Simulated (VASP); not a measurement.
Set up this calculation in VASP 6.6.1, as the native input.

```yaml
Task: single point
Functional: PBE
Potentials_or_basis: VASP PAW PBE potentials, release 64 (Mn_pv, S)
Cutoff: 500 eV
k_mesh: 16 × 16 × 16
Occupations: gaussian, width 0.1 eV
Spin: no spin polarisation
Dipole_correction: no
Further_INCAR_settings: ALGO = Normal; EDIFF = 1e-06; NBANDS = 16
```

The structure of MnS lies in POSCAR:

```
MnS
1.0
    0.0000000000      2.3241115960      2.3241115960
    2.3241115960      0.0000000000      2.3241115960
    2.3241115960      2.3241115960      0.0000000000
Mn S
1 1
Direct
    0.0000000000      0.0000000000      0.0000000000
    0.5000000000      0.5000000000      0.5000000000
```

The input as run:

INCAR

```
ALGO = Normal
EDIFF = 1E-6
ENCUT = 500
GGA = PE
GGA_COMPAT = F
ISIF = 2
ISMEAR = 0
LASPH = T
LCHARG = F
LREAL = F
LWAVE = F
NBANDS = 16
NELM = 120
PREC = Accurate
SIGMA = 0.1
```

KPOINTS

```
k-points
0
Gamma
  16 16 16
```

Potentials or basis: VASP PAW PBE potentials, release 64 (Mn_pv, S).

The run is started by

```console
$ cat potpaw_PBE.64/Mn_pv/POTCAR potpaw_PBE.64/S/POTCAR > POTCAR
$ mpirun -np 1 vasp_std > vasp.out
```

Results of the run:

- Pressure: 4.7 GPa
- Band gap on the k mesh: zero (an odd number of electrons rules out a gap without spin polarisation)

Caveat: the cell stands under pressure; an odd number of electrons without spin polarisation forces a metal; a magnetic or distorted state may lie lower; the run has no spin polarisation; semilocal functionals often make such compounds metallic where correlation or magnetic order opens a gap, which also shifts bond lengths.

Run time: 31 s on 1 thread of Intel Xeon 8481C, on a shared host, peak memory 0.17 GiB.
